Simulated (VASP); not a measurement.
# TmB3Au (R-3c) in VASP: relaxation of cell and atoms with PBE

Aim: the relaxation of cell and atoms of TmB3Au with PBE.

All numbers are computed with VASP 6.6.1; they aren't measurements. Logs are shortened: lines on timing, memory, paths and dates and some standing lists are left out, and cuts for length are marked.

### 1 The cell of the first run

Symmetry: R-3c, No. 167, trigonal system. The conventional cell has a = 5.401 Å, b = 5.401 Å, c = 12.980 Å, α = 90.00°, β = 90.00°, γ = 120.00°. Tm (site symmetry 32) has 12 B at 2.48 to 2.92 Å and 8 Au at 3.24 to 3.30 Å within 3.4 Å. Within 2.5 Å of B (site symmetry 2) lie 2 Au at 1.91 Å and 1 Tm at 2.48 Å. Au (site symmetry -3) has 6 B at 1.91 Å within 2.5 Å.

The cell was generated, and may not be a known phase.

### 2 Relaxation of cell and atoms, PBE

The input, INCAR:

```
SYSTEM = TmB3Au
PREC = Accurate
ENCUT = 500
EDIFF = 1E-7
ISMEAR = 0
SIGMA = 0.2
LREAL = .False.
LASPH = .True.
NELM = 200
ALGO = Normal
ISIF = 3
LWAVE = .False.
LCHARG = .False.
GGA = PE
IBRION = 2
NSW = 36
EDIFFG = -0.08
GGA_COMPAT = .False.
NELMIN = 4
LMAXMIX = 6
```

The input, KPOINTS:

```
Automatic mesh
0
Gamma
  4 4 4
  0 0 0
```

The input, POSCAR:

```
TmB3Au
1.0
    2.7002735700      1.5590036800      4.3265075700
   -2.7002735700      1.5590036800      4.3265075700
    0.0000000000     -3.1180073500      4.3265075700
Tm B Au
2 6 2
Direct
    0.2500000000      0.2500000000      0.2500000000
    0.7500000000      0.7500000000      0.7500000000
    0.7903000100      0.7096999900      0.2500000000
    0.2500000000      0.7903000100      0.7096999900
    0.7096999900      0.2500000000      0.7903000100
    0.2096999900      0.2903000100      0.7500000000
    0.7500000000      0.2096999900      0.2903000100
    0.2903000100      0.7500000000      0.2096999900
    0.0000000000      0.0000000000      0.0000000000
    0.5000000000      0.5000000000      0.5000000000
```

Potentials or basis: VASP PAW PBE potentials, release 64 (Tm_3, B, Au), 4f in core.

Started as:

```
$ cat potpaw_PBE.64/Tm_3/POTCAR potpaw_PBE.64/B/POTCAR potpaw_PBE.64/Au/POTCAR > POTCAR
$ mpirun -np 1 vasp_std > vasp.out
```

OUTCAR:

```text
SYSTEM = TmB3Au
   PREC = Accurate
   ENCUT = 500
   EDIFF = 1E-7
   ISMEAR = 0
   LREAL = .False.
   LASPH = .True.
   NELM = 200
   ISIF = 3
   GGA = PE
   IBRION = 2
   NSW = 36
   EDIFFG = -0.08
   NELMIN = 4

 ion  position               nearest neighbor table
   1  0.250  0.250  0.250-   3 2.48   4 2.48   5 2.48   7 2.68   8 2.68   6 2.68   6 2.68   8 2.68
                             7 2.68   3 2.92   5 2.92   4 2.92   9 3.24  10 3.24  10 3.30   9 3.30
   2  0.750  0.750  0.750-   6 2.48   7 2.48   8 2.48   5 2.68   4 2.68   3 2.68   3 2.68   5 2.68
                             4 2.68   6 2.92   7 2.92   8 2.92  10 3.24   9 3.24   9 3.30  10 3.30
   3  0.790  0.710  0.250-   9 1.91  10 1.91   1 2.48   2 2.68   2 2.68   1 2.92
   4  0.250  0.790  0.710-  10 1.91   9 1.91   1 2.48   2 2.68   2 2.68   1 2.92
   5  0.710  0.250  0.790-   9 1.91  10 1.91   1 2.48   2 2.68   2 2.68   1 2.92
   6  0.210  0.290  0.750-   9 1.91  10 1.91   2 2.48   1 2.68   1 2.68   2 2.92
   7  0.750  0.210  0.290-  10 1.91   9 1.91   2 2.48   1 2.68   1 2.68   2 2.92
   8  0.290  0.750  0.210-   9 1.91  10 1.91   2 2.48   1 2.68   1 2.68   2 2.92
   9  0.000  0.000  0.000-   5 1.91   8 1.91   7 1.91   4 1.91   3 1.91   6 1.91   1 3.24   2 3.24
                             2 3.30   2 3.30   1 3.30   1 3.30   2 3.30   1 3.30
  10  0.500  0.500  0.500-   4 1.91   7 1.91   5 1.91   8 1.91   3 1.91   6 1.91   1 3.24   2 3.24
                             1 3.30   1 3.30   2 3.30   2 3.30   1 3.30   2 3.30

  LATTYP: Found a trigonal (rhomboedric) cell.
 ALAT       =     5.3329764286
 COS(alpha) =     0.4872493726

  Lattice vectors:

 A1 = (   2.7002735700,   1.5590036800,   4.3265075700)
 A2 = (  -2.7002735700,   1.5590036800,   4.3265075700)
 A3 = (   0.0000000000,  -3.1180073500,   4.3265075700)

Analysis of symmetry for initial positions (statically):
=====================================================================
 Subroutine PRICEL returns:
 Original cell was already a primitive cell.

 Routine SETGRP: Setting up the symmetry group for a
 trigonal (rhombohedral) supercell.

 Subroutine GETGRP returns: Found 12 space group operations
 (whereof  6 operations were pure point group operations)
 out of a pool of 12 trial point group operations.

The static configuration has the point symmetry S_6 .
 The point group associated with its full space group is D_3d.

Analysis of symmetry for dynamics (positions and initial velocities):
=====================================================================
 Subroutine PRICEL returns:
 Original cell was already a primitive cell.

 Routine SETGRP: Setting up the symmetry group for a
 trigonal (rhombohedral) supercell.

 Subroutine GETGRP returns: Found 12 space group operations
 (whereof  6 operations were pure point group operations)
 out of a pool of 12 trial point group operations.

The dynamic configuration has the point symmetry S_6 .
 The point group associated with its full space group is D_3d.

 Subroutine INISYM returns: Found 12 space group operations
 (whereof  6 operations are pure point group operations),
 and found     1 'primitive' translations

----------------------------------------------------------------------------------------

                                     Primitive cell

  volume of cell :     109.2807

  direct lattice vectors                    reciprocal lattice vectors
     2.700273570  1.559003680  4.326507570     0.185166424  0.106905884  0.077044435
    -2.700273570  1.559003680  4.326507570    -0.185166424  0.106905884  0.077044435
     0.000000000 -3.118007350  4.326507570     0.000000000 -0.213811769  0.077044436

  length of vectors
     5.332976428  5.332976428  5.332976429     0.227269262  0.227269262  0.227269262

  position of ions in fractional coordinates (direct lattice)
     0.250000000  0.250000000  0.250000000
     0.750000000  0.750000000  0.750000000
     0.790300010  0.709699990  0.250000000
     0.250000000  0.790300010  0.709699990
     0.709699990  0.250000000  0.790300010
     0.209699990  0.290300010  0.750000000
     0.750000000  0.209699990  0.290300010
     0.290300010  0.750000000  0.209699990
     0.000000000  0.000000000  0.000000000
     0.500000000  0.500000000  0.500000000

  ion indices of the primitive-cell ions
   primitive index   ion index
                 1           1
                 2           2
                 3           3
                 4           4
                 5           5
                 6           6
                 7           7
                 8           8
                 9           9
                10          10

----------------------------------------------------------------------------------------

 KPOINTS: Automatic mesh

Automatic generation of k-mesh.
 Grid dimensions read from file:
 generate k-points for:    4    4    4

 Generating k-lattice:

  Cartesian coordinates                     Fractional coordinates (reciprocal lattice)
     0.046291606  0.026726471  0.019261109     0.250000000 -0.000000000 -0.000000000
    -0.046291606  0.026726471  0.019261109    -0.000000000  0.250000000 -0.000000000
     0.000000000 -0.053452942  0.019261109     0.000000000  0.000000000  0.250000000

  Length of vectors
     0.056817316  0.056817316  0.056817315

  Shift w.r.t. Gamma in fractional coordinates (k-lattice)
     0.000000000  0.000000000  0.000000000

 Subroutine IBZKPT returns following result:
 ===========================================

 Found     13 irreducible k-points:

 Following reciprocal coordinates:
            Coordinates               Weight
  0.000000  0.000000  0.000000      1.000000
  0.250000  0.000000  0.000000      6.000000
  0.500000  0.000000  0.000000      3.000000
  0.250000  0.250000  0.000000      6.000000
  0.500000  0.250000  0.000000     12.000000
 -0.250000  0.250000  0.000000      6.000000
  0.500000  0.500000  0.000000      3.000000
  0.250000  0.250000  0.250000      2.000000
  0.500000  0.250000  0.250000      6.000000
 -0.250000  0.250000  0.250000      6.000000
  0.500000  0.500000  0.250000      6.000000
 -0.250000  0.500000  0.250000      6.000000
  0.500000  0.500000  0.500000      1.000000
   k-points           NKPTS =     13   k-points in BZ     NKDIM =     13   number of bands    NBANDS=     35
   number of dos      NEDOS =    301   number of ions     NIONS =     10
   total plane-waves  NPLWV =  64000
   dimension x,y,z NGX =    40 NGY =   40 NGZ =   40
   dimension x,y,z NGXF=    80 NGYF=   80 NGZF=   80
   ions per type =               2   6   2
   NGX,Y,Z   is equivalent  to a cutoff of  12.47, 12.47, 12.47 a.u.
   NGXF,Y,Z  is equivalent  to a cutoff of  24.94, 24.94, 24.94 a.u.
 SYSTEM =  TmB3Au
   PREC   = accura    normal or accurate (medium, high low for compatibility)
   ISTART =      0    job   : 0-new  1-cont  2-samecut
   ICHARG =      2    charge: 1-file 2-atom 10-const
   ISPIN  =      1    spin polarized calculation?
   LNONCOLLINEAR =      F non collinear calculations
   LSORBIT =      F    spin-orbit coupling
   LASPH  =      T    aspherical Exc in radial PAW
   ENCUT  =  500.0 eV  36.75 Ry    6.06 a.u.   9.72  9.72  9.72*2*pi/ulx,y,z
   NELM   =    200;   NELMIN=  4; NELMDL= -5     # of ELM steps
   EDIFF  = 0.1E-06   stopping-criterion for ELM
   LREAL  =      F    real-space projection
   EDIFFG = -.8E-01   stopping-criterion for IOM
   NSW    =     36    number of steps for IOM
   IBRION =      2    ionic relax: 0-MD 1-quasi-New 2-CG
   NFREE  =      1    steps in history (QN), initial steepest desc. (CG)
   ISIF   =      3    stress and relaxation
   ISYM   =      2    0-nonsym 1-usesym 2-fastsym
   POTIM  = 0.5000    time-step for ionic-motion
   TEBEG  =    0.0;   TEEND  =   0.0 temperature during run
   PSTRESS=    0.0 pullay stress
   NELECT =      58.0000    total number of electrons
   NUPDOWN=      -1.0000    fix difference up-down
   EMIN   =  10.00;   EMAX   =-10.00  energy-range for DOS
   EFERMI =   0.00;   METHOD = LEGACY
   ISMEAR =     0;   SIGMA  =   0.20  broadening in eV -4-tet -1-fermi 0-gaus
   EFERMI_NEDOS =   21; number of points for ismear=-14 and -15
   IALGO  =     38    algorithm
   IMIX   =      4    mixing-type and parameters
     AMIX     =   0.40;   BMIX     =  1.00
     AMIX_MAG =   1.60;   BMIX_MAG =  1.00
  volume/ion in A,a.u.               =      10.93        73.75
  Fermi-wavevector in a.u.,A,eV,Ry     =   1.325469  2.504773 23.903646  1.756868
  Thomas-Fermi vector in A             =   2.454928
   LORBIT       =      0    0 simple, 1 ext, 2 COOP (PROOUT), +10 PAW based schemes
   GGA     = PE    functional components
   LHFCALC =     F    Hartree Fock is set to
   AEXX    =    0.0000 exact exchange contribution
   IVDW    =     0    specifies the selected vdW correction
   LEPSILON=     F    determine dielectric tensor
   LRPA    =     F    only Hartree local field effects (RPA)
 conjugate gradient relaxation of ions
 non-spin polarized calculation
 Gauss-broadening in eV      SIGMA  =   0.20
  energy-cutoff  :      500.00
  volume of cell :      109.28
 maximum number of plane-waves:      2786
 NGX is ok and might be reduce to    40
   NGX = 19   NGY = 19   NGZ = 19

--------------------------------------- Ionic step        1  -------------------------------------------

 number of electron      57.9999999 magnetization

 Free energy of the ion-electron system (eV)
  ---------------------------------------------------
  ext. energy  EPLUGINS =         0.00000000
  ---------------------------------------------------
  free energy    TOTEN  =       -37.68233890 eV

  energy without entropy =      -37.58241438  energy(sigma->0) =      -37.63237664

------------------------ aborting loop because EDIFF is reached ----------------------------------------

  FORCE on cell =-STRESS in cart. coord.  units (eV):
  Direction    XX          YY          ZZ          XY          YZ          ZX
  --------------------------------------------------------------------------------------
  -------------------------------------------------------------------------------------
  Total       51.3203120     51.3203122     44.9976697      0.0000000      0.0000000      0.0000000
  in kB      752.4129241    752.4129281    659.7159468      0.0000000      0.0000005      0.0000000
  external PRESSURE =     721.5139330 kB  Pullay stress =       0.0000000 kB
[... 29 lines left out ...]
  energy  without entropy=      -37.5824143794  energy(sigma->0) =      -37.63237664

--------------------------------------- Ionic step        2  -------------------------------------------

 number of electron      57.9999992 magnetization

 E-fermi :   2.8451     XC(G=0):  -9.5495

 val. band max:        2.7845148516   @ k =   0.5000   0.2500   0.0000
 cond. band min:       2.8964306286   @ k =   0.5000   0.5000   0.0000
 fundamental gap:      0.1119157770
 Fermi energy:         2.8451259461

 k-point     1 :       0.0000    0.0000    0.0000
  band No.  band energies     occupation
      1     -23.7354      2.00000
      2     -23.7283      2.00000
      3     -23.7283      2.00000
      4     -23.7281      2.00000
      5     -23.7200      2.00000
      6     -23.7200      2.00000
[... 564 lines left out ...]
  FREE ENERGIE OF THE ION-ELECTRON SYSTEM (eV)
  ---------------------------------------------------
  free  energy   TOTEN  =       -44.6253834911 eV

  energy  without entropy=      -44.5677512385  energy(sigma->0) =      -44.59656736

[... ionic steps 4 to 14 ...]

--------------------------------------- Ionic step       15  -------------------------------------------

 number of electron      58.0000005 magnetization

------------------------ aborting loop because EDIFF is reached ----------------------------------------

  FORCE on cell =-STRESS in cart. coord.  units (eV):
  Direction    XX          YY          ZZ          XY          YZ          ZX
  --------------------------------------------------------------------------------------
  -------------------------------------------------------------------------------------
  Total       -0.9717370     -0.9717370     -0.7793863      0.0000000     -0.0000000      0.0000000
  in kB      -10.8171308    -10.8171309     -8.6759315      0.0000000     -0.0000000      0.0000000
  external PRESSURE =     -10.1033978 kB  Pullay stress =       0.0000000 kB
[... 73 lines left out ...]
  energy  without entropy=      -45.7172654818  energy(sigma->0) =      -45.78082296

--------------------------------------- Ionic step       17  -------------------------------------------

 number of electron      58.0000002 magnetization

 Free energy of the ion-electron system (eV)
  ---------------------------------------------------
  ext. energy  EPLUGINS =         0.00000000
  ---------------------------------------------------
  free energy    TOTEN  =       -45.84726859 eV

  energy without entropy =      -45.72135742  energy(sigma->0) =      -45.78431301

 E-fermi :   5.5818     XC(G=0): -11.1551

 val. band max:        5.5290562592   @ k =   0.5000   0.0000   0.0000
 cond. band min:       5.6299400599   @ k =   0.2500   0.0000   0.0000
 fundamental gap:      0.1008838007
 Fermi energy:         5.5817551312

 k-point     1 :       0.0000    0.0000    0.0000
  band No.  band energies     occupation
      1     -19.2740      2.00000
      2     -19.2740      2.00000
      3     -19.2485      2.00000
      4     -19.2130      2.00000
      5     -19.2130      2.00000
      6     -19.2088      2.00000
[... 520 lines left out ...]
  FREE ENERGIE OF THE ION-ELECTRON SYSTEM (eV)
  ---------------------------------------------------
  free  energy   TOTEN  =       -45.8472685884 eV

  energy  without entropy=      -45.7213574226  energy(sigma->0) =      -45.78431301

 reached required accuracy - stopping structural energy minimisation
```

Run time: 9.9 min. Hardware: 1 thread of Intel Xeon 6975P-C (Granite Rapids), shared host; peak memory 0.26 GiB.

Results:

```yaml
Free_energy: -45.8473 eV
Relaxed_volume: 14.26 Å³/atom
Relaxed_cell: a = 5.529 Å, b = 5.529 Å, c = 5.529 Å, α = 69.24°, β = 69.24°, γ = 69.24°
Space_group_after_relaxing_to_0.1_Å: R-3c (No. 167)
Energy_gained_by_relaxing: 816.5 meV/atom
Ionic_steps: 17
Pressure_after_relaxing: 0.1 GPa
Largest_force_after_relaxing: 0.018 eV/Å
Band_gap_on_the_k_mesh: zero (bands 29 and 30 overlap by 0.69 eV)
```

Forces on the atoms (eV/Å):
```
Tm   0.000  0.000  0.000
Tm   0.000  0.000  0.000
B   -0.018  0.000  0.000
B    0.009 -0.016  0.000
B    0.009  0.016  0.000
B    0.018  0.000  0.000
B   -0.009  0.016  0.000
B   -0.009 -0.016  0.000
Au   0.000  0.000  0.000
Au   0.000  0.000  0.000
```

The path:
```csv
step,energy change (eV),largest force (eV/Å),pressure (GPa),volume (Å³)
1,0.0000,0.8449,72.15,109.28
2,-2.3238,0.3502,-18.67,207.01
3,-6.9430,0.4863,-1.80,151.02
4,-6.9517,0.4924,-0.75,149.68
5,-6.9525,0.4966,-0.03,148.79
6,-7.0280,0.5191,-0.05,148.58
7,-7.2813,0.5523,-0.21,147.92
8,-7.8172,0.4004,-0.68,146.44
9,-7.7891,0.9716,-0.03,142.83
10,-8.0842,0.0148,-0.86,145.10
11,-8.1006,0.1830,-0.81,144.65
12,-8.0853,0.2539,2.10,139.78
13,-8.1401,0.2089,0.39,142.41
14,-8.1564,0.0617,-1.35,144.31
15,-8.1575,0.0877,-1.01,143.93
16,-8.1620,0.0239,0.84,141.78
17,-8.1649,0.0180,0.11,142.60
```

Final structure:
```
Tm B Au
1.0
     3.14091    1.81340    4.17263
    -3.14091    1.81340    4.17263
     0.00000   -3.62681    4.17263
Tm B Au
2 6 2
Direct
  0.25000 0.25000 0.25000
  0.75000 0.75000 0.75000
  0.84909 0.65091 0.25000
  0.25000 0.84909 0.65091
  0.65091 0.25000 0.84909
  0.15091 0.34909 0.75000
  0.75000 0.15091 0.34909
  0.34909 0.75000 0.15091
  0.00000 0.00000 0.00000
  0.50000 0.50000 0.50000
```

Caveat: the volume moved by over 15 % at a fixed basis, so the end points are rough; spin-orbit coupling is left out, which moves the levels of the heavy elements; the 4f electrons are frozen in the core, so they carry no moment and show no levels.

The gap in the log of VASP goes by the Fermi energy; the results here count the filled bands.